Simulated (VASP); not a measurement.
Here is a VASP 6.6.1 calculation.

Contents of INCAR:

```
SYSTEM = TaMo2C3
PREC = Accurate
ENCUT = 600
EDIFF = 1E-6
ISMEAR = 0
SIGMA = 0.2
LREAL = .FALSE.
LASPH = .TRUE.
NELM = 120
ALGO = Normal
ISIF = 2
LWAVE = .FALSE.
LCHARG = .FALSE.
GGA = PE
NBANDS = 34
GGA_COMPAT = .FALSE.
```

Contents of KPOINTS:

```
Automatic mesh
0
G
  4 4 4
  0 0 0
```

File POSCAR:

```
TaMo2C3
1.0
    6.5531887527      0.0000000037      0.0000000000
   -3.2765943796      5.6752279338      0.0000000000
    0.0000000000      0.0000000000      2.8640278251
Ta Mo C
1 2 3
Direct
    0.0000000000      0.0000000000      0.5000000000
    0.3333333333      0.6666666667      0.0000000000
    0.6666666667      0.3333333333      0.0000000000
    0.5000000000      0.0000000000      0.0000000000
    0.0000000000      0.5000000000      0.0000000000
    0.5000000000      0.5000000000      0.0000000000
```

Potentials or basis: VASP PAW PBE potentials, release 64 (Ta_pv, Mo_sv, C).

Command:

```console
$ cat potpaw_PBE.64/Ta_pv/POTCAR potpaw_PBE.64/Mo_sv/POTCAR potpaw_PBE.64/C/POTCAR > POTCAR
$ mpirun -np 1 vasp_std > vasp.out
```

Task: What does it give for the band gap on the k mesh?

Result: Zero (an odd number of electrons rules out a gap without spin polarisation).

Task: Predict the pressure.

Result: -0.5 GPa.

Stress tensor (GPa, compression positive):
```
-0.47  0.00  0.00
 0.00 -0.47  0.00
 0.00  0.00 -0.59
```

Caveat: the k points lie up to 0.55 Å⁻¹ apart, too coarse for converged energies and pressures of a metal; spin-orbit coupling is left out, which moves the levels of the heavy elements; an odd number of electrons without spin polarisation forces a metal; a magnetic or distorted state may lie lower.

Cost: the PBE single point behind this (6 atoms in its input) needed 79 s of wall time on one MPI rank of Intel Xeon 8481C. The host was shared, so the time is rough.
